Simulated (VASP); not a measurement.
# GaN in VASP: single point with r2SCAN+rVV10

Aim: the single point of GaN with r2SCAN+rVV10.

Program: VASP 6.6.1. These are calculated values, not measurements. Logs are shortened: lines on timing, memory, paths and dates and some standing lists are left out, and cuts for length are marked.

## 1. The cell of the first run

The cell holds a slab with vacuum, 2 atoms: a = 3.174 Å, b = 3.174 Å, c = 21.340 Å, α = 90.00°, β = 90.00°, γ = 120.00°.

## 2. Single point, r2SCAN+rVV10

Input file POSCAR:

```
GaN
1.0
    3.1741876638      0.0000000000      0.0000000000
   -1.5870938319      2.7489271532      0.0000000000
    0.0000000000      0.0000000000     21.3400000000
Ga N
1 1
Direct
    0.0000000000      0.0000000000      0.6482496257
    0.3333333333      0.6666666667      0.6488224929
```

Input file INCAR.step1:

```
SYSTEM = GaN
  PREC = Accurate
  ENCUT = 580
  ISMEAR = 0
  SIGMA = 0.04
  LREAL = .False.
  LASPH = .True.
  NELM = 120
  LDIPOL = .True.
  IDIPOL = 3
  DIPOL = 0.5 0.5 0.649
  NBANDS = 16
  GGA = PE
  ALGO = Normal
  EDIFF = 1E-5
  LWAVE = .True.
  LCHARG = .False.
  GGA_COMPAT = .False.
  NELMDL = -8
```

Input file INCAR.step2:

```
SYSTEM = GaN
  PREC = Accurate
  ENCUT = 580
  EDIFF = 1E-6
  ISMEAR = 0
  SIGMA = 0.04
  LREAL = .False.
  LASPH = .True.
  NELM = 120
  ALGO = Normal
  ISIF = 2
  LWAVE = .False.
  LCHARG = .True.
  LDIPOL = .True.
  IDIPOL = 3
  DIPOL = 0.5 0.5 0.649
  METAGGA = R2SCAN
  LMIXTAU = .True.
  LUSE_VDW = .True.
  IVDW_NL = 2
  BPARAM = 11.95
  CPARAM = 0.0093
  LELF = .True.
  LVHAR = .True.
  LVACPOTAV = .True.
  NBANDS = 16
  ISTART = 1
  GGA_COMPAT = .False.
```

Input file KPOINTS:

```
Automatic mesh
0
Gamma
  12 12 1
  0 0 0
```

Potentials or basis: VASP PAW PBE potentials, release 64 (Ga_d, N).

Run with:

```console
$ cat potpaw_PBE.64/Ga_d/POTCAR potpaw_PBE.64/N/POTCAR > POTCAR
$ cp INCAR.step1 INCAR
$ mpirun -np 1 vasp_std > vasp.out
$ cp INCAR.step2 INCAR
$ mpirun -np 1 vasp_std > vasp.out
```

OUTCAR:

```text
SYSTEM = GaN
   PREC = Accurate
   ENCUT = 580
   EDIFF = 1E-6
   ISMEAR = 0
   LREAL = .False.
   LASPH = .True.
   NELM = 120
   ISIF = 2
   METAGGA = R2SCAN
   IVDW_NL = 2
   BPARAM = 11.95
   ISTART = 1

 ion  position               nearest neighbor table
   1  0.000  0.000  0.648-   2 1.83   2 1.83   2 1.83
   2  0.333  0.667  0.649-   1 1.83   1 1.83   1 1.83

  LATTYP: Found a hexagonal cell.
 ALAT       =     3.1741876638
 C/A-ratio  =     6.7229799433

  Lattice vectors:

 A1 = (   3.1741876638,   0.0000000000,   0.0000000000)
 A2 = (  -1.5870938319,   2.7489271532,   0.0000000000)
 A3 = (   0.0000000000,   0.0000000000,  21.3400000000)

Analysis of symmetry for initial positions (statically):
=====================================================================
 Subroutine PRICEL returns:
 Original cell was already a primitive cell.

 Routine SETGRP: Setting up the symmetry group for a
 hexagonal supercell.

 Subroutine GETGRP returns: Found  6 space group operations
 (whereof  6 operations were pure point group operations)
 out of a pool of 24 trial point group operations.

The static configuration has the point symmetry C_3v.

Analysis of symmetry for dynamics (positions and initial velocities):
=====================================================================
 Subroutine PRICEL returns:
 Original cell was already a primitive cell.

 Routine SETGRP: Setting up the symmetry group for a
 hexagonal supercell.

 Subroutine GETGRP returns: Found  6 space group operations
 (whereof  6 operations were pure point group operations)
 out of a pool of 24 trial point group operations.

The dynamic configuration has the point symmetry C_3v.

 Subroutine INISYM returns: Found  6 space group operations
 (whereof  6 operations are pure point group operations),
 and found     1 'primitive' translations

----------------------------------------------------------------------------------------

                                     Primitive cell

  volume of cell :     186.2045

  direct lattice vectors                    reciprocal lattice vectors
     3.174187664  0.000000000  0.000000000     0.315041234  0.181889142  0.000000000
    -1.587093832  2.748927153  0.000000000     0.000000000  0.363778283  0.000000000
     0.000000000  0.000000000 21.340000000     0.000000000  0.000000000  0.046860356

  length of vectors
     3.174187664  3.174187664 21.340000000     0.363778283  0.363778283  0.046860356

  position of ions in fractional coordinates (direct lattice)
     0.000000000  0.000000000  0.648249626
     0.333333333  0.666666667  0.648822493

  ion indices of the primitive-cell ions
   primitive index   ion index
                 1           1
                 2           2

----------------------------------------------------------------------------------------

 KPOINTS: Automatic mesh

Automatic generation of k-mesh.
 Grid dimensions read from file:
 generate k-points for:   12   12    1

 Generating k-lattice:

  Cartesian coordinates                     Fractional coordinates (reciprocal lattice)
     0.026253436  0.015157428  0.000000000     0.083333333  0.000000000  0.000000000
     0.000000000  0.030314857  0.000000000     0.000000000  0.083333333  0.000000000
     0.000000000  0.000000000  0.046860356     0.000000000  0.000000000  1.000000000

  Length of vectors
     0.030314857  0.030314857  0.046860356

  Shift w.r.t. Gamma in fractional coordinates (k-lattice)
     0.000000000  0.000000000  0.000000000

 Subroutine IBZKPT returns following result:
 ===========================================

 Found     19 irreducible k-points:

 Following reciprocal coordinates:
            Coordinates               Weight
  0.000000  0.000000  0.000000      1.000000
  0.083333  0.000000  0.000000      6.000000
  0.166667  0.000000  0.000000      6.000000
  0.250000 -0.000000  0.000000      6.000000
  0.333333  0.000000  0.000000      6.000000
  0.416667  0.000000  0.000000      6.000000
[... 11 lines left out ...]
  0.333333  0.250000  0.000000     12.000000
  0.333333  0.333333  0.000000      2.000000
   k-points           NKPTS =     19   k-points in BZ     NKDIM =     19   number of bands    NBANDS=     16
   number of dos      NEDOS =    301   number of ions     NIONS =      2
   total plane-waves  NPLWV = 131712
   dimension x,y,z NGX =    28 NGY =   28 NGZ =  168
   dimension x,y,z NGXF=    56 NGYF=   56 NGZF=  336
   ions per type =               1   1
   NGX,Y,Z   is equivalent  to a cutoff of  14.66, 14.66, 13.09 a.u.
   NGXF,Y,Z  is equivalent  to a cutoff of  29.33, 29.33, 26.18 a.u.
 SYSTEM =  GaN
   PREC   = accura    normal or accurate (medium, high low for compatibility)
   ISTART =      1    job   : 0-new  1-cont  2-samecut
   ICHARG =      0    charge: 1-file 2-atom 10-const
   ISPIN  =      1    spin polarized calculation?
   LNONCOLLINEAR =      F non collinear calculations
   LSORBIT =      F    spin-orbit coupling
   LASPH  =      T    aspherical Exc in radial PAW
   ENCUT  =  580.0 eV  42.63 Ry    6.53 a.u.   6.23  6.23 41.90*2*pi/ulx,y,z
   NELM   =    120;   NELMIN=  2; NELMDL=  0     # of ELM steps
   EDIFF  = 0.1E-05   stopping-criterion for ELM
   LREAL  =      F    real-space projection
   EDIFFG = 0.1E-04   stopping-criterion for IOM
   NSW    =      0    number of steps for IOM
   IBRION =     -1    ionic relax: 0-MD 1-quasi-New 2-CG
   NFREE  =      0    steps in history (QN), initial steepest desc. (CG)
   ISIF   =      2    stress and relaxation
   ISYM   =      2    0-nonsym 1-usesym 2-fastsym
   POTIM  = 0.5000    time-step for ionic-motion
   TEBEG  =    0.0;   TEEND  =   0.0 temperature during run
   PSTRESS=    0.0 pullay stress
   NELECT =      18.0000    total number of electrons
   NUPDOWN=      -1.0000    fix difference up-down
   EMIN   =  10.00;   EMAX   =-10.00  energy-range for DOS
   EFERMI =   0.00;   METHOD = LEGACY
   ISMEAR =     0;   SIGMA  =   0.04  broadening in eV -4-tet -1-fermi 0-gaus
   EFERMI_NEDOS =   21; number of points for ismear=-14 and -15
   IALGO  =     38    algorithm
   IMIX   =      4    mixing-type and parameters
     AMIX     =   0.40;   BMIX     =  1.00
     AMIX_MAG =   1.60;   BMIX_MAG =  1.00
  volume/ion in A,a.u.               =      93.10       628.29
  Fermi-wavevector in a.u.,A,eV,Ry     =   0.751338  1.419824  7.680616  0.564509
  Thomas-Fermi vector in A             =   1.848297
   LORBIT       =      0    0 simple, 1 ext, 2 COOP (PROOUT), +10 PAW based schemes
   METAGGA = R2SCAN    functional components
   LHFCALC =     F    Hartree Fock is set to
   AEXX    =    0.0000 exact exchange contribution
   IVDW_NL    =     2    kernel type
   BPARAM     =11.9500
   IVDW    =     0    specifies the selected vdW correction
   LEPSILON=     F    determine dielectric tensor
   LRPA    =     F    only Hartree local field effects (RPA)
 non-spin polarized calculation
 Gauss-broadening in eV      SIGMA  =   0.04
  energy-cutoff  :      580.00
  volume of cell :      186.20
 maximum number of plane-waves:      5951
 NGX is ok and might be reduce to    28
   NGX = 13   NGY = 13   NGZ = 83

 number of electron      18.0000004 magnetization

 dipolmoment           0.000000      0.000000      0.003796 electrons x Angstroem

 Free energy of the ion-electron system (eV)
  ---------------------------------------------------
  ext. energy  EPLUGINS =         0.00000000
  ---------------------------------------------------
  free energy    TOTEN  =       -20.29528423 eV

  energy without entropy =      -20.29528423  energy(sigma->0) =      -20.29528423

 E-fermi :  -4.0796     XC(G=0):  -2.0697

 val. band max:       -4.3058921396   @ k =   0.3333   0.3333   0.0000
 cond. band min:      -1.5515699887   @ k =   0.0000   0.0000   0.0000
 fundamental gap:      2.7543221509
 Fermi energy:        -4.0795638419

 k-point     1 :       0.0000    0.0000    0.0000
  band No.  band energies     occupation
      1     -20.3955      2.00000
      2     -17.9465      2.00000
      3     -17.9465      2.00000
      4     -17.6254      2.00000
      5     -17.6254      2.00000
      6     -17.0426      2.00000
[... 8 lines left out ...]
     15       3.1878      0.00000
     16       3.6326      0.00000

 k-point     2 :       0.0833    0.0000    0.0000
  band No.  band energies     occupation
      1     -20.3362      2.00000
      2     -17.9478      2.00000
      3     -17.9239      2.00000
      4     -17.6356      2.00000
      5     -17.6268      2.00000
      6     -17.0094      2.00000
[... 8 lines left out ...]
     15       3.3521      0.00000
     16       3.7068      0.00000

 k-point     3 :       0.1667    0.0000    0.0000
  band No.  band energies     occupation
      1     -20.1767      2.00000
      2     -17.9437      2.00000
      3     -17.8611      2.00000
      4     -17.6629      2.00000
      5     -17.6307      2.00000
      6     -16.9049      2.00000
[... 8 lines left out ...]
     15       3.8109      0.00000
     16       3.9115      0.00000

 k-point     4 :       0.2500   -0.0000    0.0000
  band No.  band energies     occupation
      1     -19.9697      2.00000
      2     -17.9196      2.00000
      3     -17.7728      2.00000
      4     -17.6993      2.00000
      5     -17.6360      2.00000
      6     -16.7139      2.00000
[... 8 lines left out ...]
     15       4.2549      0.00000
     16       4.3886      0.00000
[... 229 lines left out ...]
 k-point    17 :       0.2500    0.2500    0.0000
  band No.  band energies     occupation
      1     -19.6102      2.00000
      2     -17.8833      2.00000
      3     -17.7478      2.00000
      4     -17.6681      2.00000
      5     -17.6037      2.00000
      6     -15.9256      2.00000
[... 8 lines left out ...]
     15       5.9267      0.00000
     16       5.9660      0.00000

 k-point    18 :       0.3333    0.2500    0.0000
  band No.  band energies     occupation
      1     -19.5541      2.00000
      2     -17.8691      2.00000
      3     -17.7526      2.00000
      4     -17.6775      2.00000
      5     -17.5890      2.00000
      6     -15.6766      2.00000
[... 8 lines left out ...]
     15       6.7085      0.00000
     16       6.9348      0.00000

 k-point    19 :       0.3333    0.3333    0.0000
  band No.  band energies     occupation
      1     -19.5319      2.00000
      2     -17.8701      2.00000
      3     -17.7502      2.00000
      4     -17.6850      2.00000
      5     -17.5879      2.00000
      6     -15.5716      2.00000
[... 8 lines left out ...]
     15       7.6436      0.00000
     16       7.8705      0.00000

------------------------ aborting loop because EDIFF is reached ----------------------------------------

  FORCE on cell =-STRESS in cart. coord.  units (eV):
  Direction    XX          YY          ZZ          XY          YZ          ZX
  --------------------------------------------------------------------------------------
  -------------------------------------------------------------------------------------
  Total        0.4235786      0.4235786     -0.0300007      0.0000000      0.0000000     -0.0000000
  in kB        3.6446377      3.6446377     -0.2581376      0.0000000      0.0000000     -0.0000000
  external PRESSURE =       2.3437126 kB  Pullay stress =       0.0000000 kB

 VOLUME and BASIS-vectors are now :
 -----------------------------------------------------------------------------
  energy-cutoff  :      580.00
  volume of cell :      186.20
      direct lattice vectors                 reciprocal lattice vectors
     3.174187664  0.000000000  0.000000000     0.315041234  0.181889142  0.000000000
    -1.587093832  2.748927153  0.000000000     0.000000000  0.363778283  0.000000000
     0.000000000  0.000000000 21.340000000     0.000000000  0.000000000  0.046860356

 POSITION                                       TOTAL-FORCE (eV/Angst)
 -----------------------------------------------------------------------------------
      0.00000      0.00000     13.83365         0.000000     -0.000000      0.048579
     -0.00000      1.83262     13.84587        -0.000000      0.000000     -0.048579
 -----------------------------------------------------------------------------------
    total drift:                                0.000001      0.000000      0.003401

  FREE ENERGIE OF THE ION-ELECTRON SYSTEM (eV)
  ---------------------------------------------------
  free  energy   TOTEN  =       -20.2952842272 eV

  energy  without entropy=      -20.2952842272  energy(sigma->0) =      -20.29528423

 vacuum level on the upper side and lower side of the slab         1.280         1.201
```

It took 10 min on 1 thread of AMD EPYC 7R43 (Zen 3), shared host; peak memory 0.81 GiB.

What came out:

```yaml
Free_energy: -20.2953 eV
Largest_force: 0.049 eV/Å
Band_gap_on_the_k_mesh: 2.75 eV (least direct gap 2.90 eV)
```

Forces on the atoms (eV/Å):
```
Ga   0.000  0.000  0.049
N    0.000  0.000 -0.049
```

Levels at points of the mesh, in eV from the valence-band top:
```csv
k point,band 6,band 7,band 8,band 9,band 10,band 11,band 12,band 13
"(0.00, 0.00, 0.00)",-12.74,-2.75,-0.14,-0.14,2.75,5.30,5.60,6.10
"(0.50, 0.00, 0.00)",-11.65,-6.19,-2.09,-0.36,5.30,6.02,8.96,9.94
```

Caveat: the PAW data sets were made with another functional, which shifts forces and pressure a little.
